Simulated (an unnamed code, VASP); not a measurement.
# Nb in VASP and in the unnamed code

INCAR

```
SYSTEM = Nb
PREC     = Accurate       ! precision mode
ENCUT    = 600            ! plane-wave cutoff, eV
EDIFF    = 1E-7           ! SCF threshold, eV
ISMEAR   = -1             ! smearing method
SIGMA    = 0.05           ! smearing width, eV
LREAL    = .False.        ! projectors in reciprocal space
LASPH    = .True.         ! aspherical terms in the spheres
NELM     = 150            ! most SCF steps
ALGO     = Normal         ! electronic algorithm
ISIF     = 3              ! what is computed and relaxed
LWAVE    = .False.        ! write WAVECAR
LCHARG   = .False.        ! write CHGCAR
LNONCOLLINEAR= .True.         ! non-collinear magnetism
MAGMOM   = 0 0 0          ! initial moments
LORBIT   = 11             ! projections on sites
LSORBIT  = .True.         ! spin-orbit coupling
GGA_COMPAT= .False.      
LORBMOM  = .True.       
LMAXMIX  = 4              ! l up to which the mixer works
GGA      = PE             ! functional
IBRION   = 2              ! ionic algorithm
NSW      = 45             ! ionic steps
EDIFFG   = -0.005         ! ionic threshold
```

The input KPOINTS:

```
Automatic mesh
0
Gamma
  17 17 17
  0 0 0
```

POSCAR

```
Nb
1.0
   -1.6548069191      1.6548069191      1.6548069191
    1.6548069191     -1.6548069191      1.6548069191
    1.6548069191      1.6548069191     -1.6548069191
Nb
1
Direct
    0.0000000000      0.0000000000      0.0000000000
```

Input for the unnamed code:

```yaml
crystal:
  lattice:
    - [-1.6548069191, 1.6548069191, 1.6548069191]
    - [1.6548069191, -1.6548069191, 1.6548069191]
    - [1.6548069191, 1.6548069191, -1.6548069191]
  atoms:
    - { symbol: Nb, position: [0.0, 0.0, 0.0] }
kpoints:
  mp_grid: { grid: [17, 17, 17] }
scf:
  occupations: { method: fermi_dirac, width: 0.05 }
hamiltonian:
  xc: pbe
  pseudopotentials: { kind: all_electron, lapw: { basis_error: 0.0005 } }
output:
  forces: true
  stress: true
  eigenvalues: true
  populations: true
relax:
  f_tol: 0.005
  max_steps: 25
  cell: {}
magnetization:
  noncollinear: true
  spin_orbit: true
```

Alike in both runs: task relaxation of cell and atoms; functional PBE; k mesh 17 × 17 × 17; occupations fermi-dirac, width 0.05 eV; non-collinear spin, spin-orbit coupling.

|  | VASP | unnamed code |
| --- | --- | --- |
| version | VASP 6.6.1 | unnamed code |
| potentials or method | VASP PAW PBE potentials, release 64 (Nb_sv), cutoff 600 eV | all-electron LAPW |

|  | VASP | unnamed code | unnamed code less VASP |
| --- | --- | --- | --- |
| relaxed volume (Å³/atom) | 18.09 | 18.13 | +0.041 |
| relaxed length of the cell vector where the two differ most in proportion (Å) | 2.864 | 2.866 | +0.0022 |

The unnamed code ran all-electron here, and VASP with PAW potentials.

Cost of the runs:

- unnamed code: 98 s of wall time on 2 threads of an Arm Neoverse V2, started by `dft run input.yaml --threads 2 --pin off --max-ram 5120MiB --backend cpu --events-out ev --progress --plain --runs-dir out`.

Each run was timed once on a shared host, so it is rough. The unnamed code's time covers its whole relaxation, of 2 steps. The unnamed code was a development build.
